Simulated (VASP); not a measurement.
A run of VASP 6.6.1 is set up as follows.

Contents of INCAR:

```
PREC     = Accurate       # precision mode
ENCUT    = 520            # plane-wave cutoff, eV
EDIFF    = 1E-6           # SCF threshold, eV
ISMEAR   = 0              # smearing method
SIGMA    = 0.15           # smearing width, eV
LREAL    = False          # projectors in reciprocal space
LASPH    = True           # aspherical terms in the spheres
NELM     = 150            # most SCF steps
ALGO     = Normal         # electronic algorithm
ISIF     = 2              # what is computed and relaxed
LWAVE    = False          # write WAVECAR
LCHARG   = False          # write CHGCAR
ISPIN    = 2              # spin polarisation
MAGMOM   = 0.375 0        # initial moments
LORBIT   = 11             # projections on sites
NUPDOWN  = 0.375          # fixed moment
LMAXMIX  = 4              # l up to which the mixer works
GGA      = PE             # functional
NBANDS   = 20             # bands
```

Contents of KPOINTS:

```
regular mesh
0
Gamma
  20 20 20
```

File POSCAR:

```
TiN
1.0
    0.0000000000      2.1233168467      2.1233168467
    2.1233168467      0.0000000000      2.1233168467
    2.1233168467      2.1233168467      0.0000000000
Ti N
1 1
Direct
    0.0000000000      0.0000000000      0.0000000000
    0.5000000000      0.5000000000      0.5000000000
```

Potentials or basis: VASP PAW PBE potentials, release 64 (Ti_sv, N).

Run with:

```sh
$ cat potpaw_PBE.64/Ti_sv/POTCAR potpaw_PBE.64/N/POTCAR > POTCAR
$ mpirun -np 1 vasp_std > vasp.out
```

(1) Predict the pressure.

Results:

(1) 1.6 GPa.

Caveat: the total moment is fixed, so each spin has its own Fermi level and the state may be an excited one.

Cost: the PBE single point behind this (2 atoms in its input) took 5.6 min of wall time on one MPI rank of virtual AMD Turin. The host was shared, so the time is rough.
